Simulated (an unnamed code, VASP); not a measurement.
**One calculation of FeO, two programs**

Contents of INCAR:

```
  ALGO = Normal
  EDIFF = 1E-6
  ENCUT = 520
  GGA = PS
  ISIF = 2
  ISMEAR = -1
  ISPIN = 2
  LASPH = T
  LCHARG = F
  LMAXMIX = 4
  LORBIT = 11
  LREAL = F
  LWAVE = F
  MAGMOM = 3 0
  NBANDS = 18
  NELM = 150
  PREC = Accurate
  SIGMA = 0.05
```

Contents of KPOINTS:

```
k-points
0
Gamma
  12 12 12
```

The input POSCAR:

```
FeO
1.0
   -1.6335251827      1.6335251827      2.1242534522
    1.6335251827     -1.6335251827      2.1242534522
    1.6335251827      1.6335251827     -2.1242534522
Fe O
1 1
Direct
    0.0000000000      0.0000000000      0.0000000000
    0.5000000000      0.5000000000      0.0000000000
```

input.yaml

```yaml
crystal:
  lattice:
    - [-1.6335251827, 1.6335251827, 2.1242534522]
    - [1.6335251827, -1.6335251827, 2.1242534522]
    - [1.6335251827, 1.6335251827, -2.1242534522]
  atoms:
    - { symbol: Fe, position: [0.0, 0.0, 0.0], spin: 3.0 }
    - { symbol: O, position: [0.5, 0.5, 0.0] }
hamiltonian:
  xc: pbesol
  pseudopotentials: { kind: paw }
magnetization:
  spin_polarized: true
kpoints:
  mp_grid: { grid: [12, 12, 12] }
scf:
  occupations: { method: fermi_dirac, width: 0.05 }
output:
  forces: true
  stress: true
  eigenvalues: true
```

Alike in both runs: task single point; functional PBEsol; k mesh 12 × 12 × 12; occupations fermi-dirac, width 0.05 eV; collinear spin.

|  | VASP | unnamed code |
| --- | --- | --- |
| version | VASP 6.6.1 | unnamed code |
| potentials or method | VASP PAW PBE potentials, release 64 (Fe, O) | unnamed-code PAW |
| plane-wave cutoff (eV) | 520 | 420 |
| valence electrons in the cell | 14 | 22 |

|  | VASP | unnamed code | unnamed code less VASP |
| --- | --- | --- | --- |
| gap on the k mesh at the Fermi level (eV) | none | none | - |
| pressure (GPa) | -22.4 | -22.4 | +0.02 |
| traceless stress, the component that is largest in VASP (GPa) | -0.07 | -0.35 | -0.285 |
| net moment per atom (μB) | 2.00 | 2.01 | +0.002 |
| size of the moment on the site where the two differ most (μB) | 3.62 | 3.42 | -0.196 |

VASP's potentials were made for PBE, not for PBEsol. Site moments also hang on the region over which each program counts them. A gap of «none» marks a metal or a gap that the smearing closes. VASP's potentials hold 14 valence electrons a cell and the unnamed code's 22, so a difference there can come from the potentials and not from the codes.

How long it took:

|  | VASP | unnamed code |
| --- | --- | --- |
| wall time | not given | 11 s |
| run on | 1 core | 1 thread |
| processor | AMD EPYC 7R43 (Zen 3) | Intel Xeon at 2.3 GHz |
| launch command | `mpirun -np 1 vasp_std > vasp.out` | `dft run input.yaml --threads 1 --pin off --max-ram 3584MiB --backend cpu --events-out ev --progress --plain --runs-dir out` |

Each run was timed once on a host shared with other jobs, which can slow it. A run may also have computed things that aren't shown. The unnamed code was a development build.
